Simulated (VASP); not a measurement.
Here is a VASP 6.6.1 calculation.

File INCAR:

```
PREC = Accurate
ENCUT = 600
EDIFF = 1E-6
ISMEAR = 0
SIGMA = 0.1
LREAL = F
LASPH = T
NELM = 100
ALGO = Fast
ISIF = 3
LWAVE = F
LCHARG = F
GGA = PE
IBRION = 2
NSW = 100
EDIFFG = -0.01
```

The input KPOINTS:

```
Automatic mesh
0
Gamma
  12 12 8
```

File POSCAR:

```
SnH4
1.0
    3.4713128777      0.0000000000      0.0000000000
   -1.7356564389      3.0062451366      0.0000000000
    0.0000000000      0.0000000000      4.6710667300
Sn H
1 4
Direct
    0.0000000000      0.0000000000      0.0000000000
    0.0000000000      0.0000000000      0.4128722391
    0.0000000000      0.0000000000      0.5871277609
    0.3333333333      0.6666666667      0.5000000000
    0.6666666667      0.3333333333      0.5000000000
```

Potentials or basis: VASP PAW PBE potentials, release 64 (Sn_d, H).

The run is started by

```console
$ cat potpaw_PBE.64/Sn_d/POTCAR potpaw_PBE.64/H/POTCAR > POTCAR
$ mpirun -np 1 vasp_std > vasp.out
```

Question: What does it give for the space group after relaxing (to 0.1 Å)?

Answer: P6/mmm (No. 191).

Question: Estimate the relaxed cell.

Answer: a = 3.271 Å, b = 3.271 Å, c = 4.994 Å, α = 90.00°, β = 90.00°, γ = 120.00°.

Stress tensor (GPa, compression positive):
```
-0.15  0.00  0.00
 0.00 -0.15  0.00
 0.00  0.00  0.07
```

The PBE cell relaxation behind this (5 atoms in its input) took 9 min on one MPI rank of AMD EPYC 9R45 (Zen 5). The host was shared with other jobs.
